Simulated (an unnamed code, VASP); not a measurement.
## Two plane-wave programs on Ti3Zn

```
CELL_PARAMETERS angstrom
4.01256 -0.07078 -0.07078
-0.07078 4.01256 -0.07078
-0.07078 -0.07078 4.01256
ATOMIC_POSITIONS crystal
Ti 0.00000 0.50000 0.50000
Ti 0.50000 0.00000 0.50000
Ti 0.50000 0.50000 0.00000
Zn 0.00000 0.00000 0.00000
```

Alike in both runs: task single point; functional LDA; k mesh 12 × 12 × 12; occupations gaussian, width 0.15 eV; no spin polarisation.

|  | VASP | unnamed code |
| --- | --- | --- |
| version | VASP 6.6.1 | unnamed code |
| potentials or method | VASP PAW LDA potentials, release 64 (Ti_sv, Zn) | scalar-relativistic, plane waves, PAW |
| plane-wave cutoff (eV) | 520 | 520 |
| valence electrons in the cell | 48 | 48 |

```tsv
	VASP	unnamed code	unnamed code less VASP
gap on the k mesh at the Fermi level (eV)	none	none	-
pressure (GPa)	-8.2	-8.4	-0.18
traceless stress, the component that is largest in VASP (GPa)	1.78	1.78	-0.004
```

LDA's correlation is that of Perdew and Zunger in VASP and of Perdew and Wang (1992) in the unnamed code. A gap of «none» marks a metal or a gap that the smearing closes.

Cost of the runs:

- unnamed code: 7.8 s of wall time on 2 threads of an Intel Xeon Platinum 8488C (Sapphire Rapids), started by `dft run input.yaml --threads 2 --pin off --max-ram 4096MiB --backend cpu --events-out ev --progress --plain --runs-dir out`.

Each run was timed once on a shared host, so it is rough. A run may also have computed things that aren't shown. The unnamed code was a development build. These times show the scale of the cost.
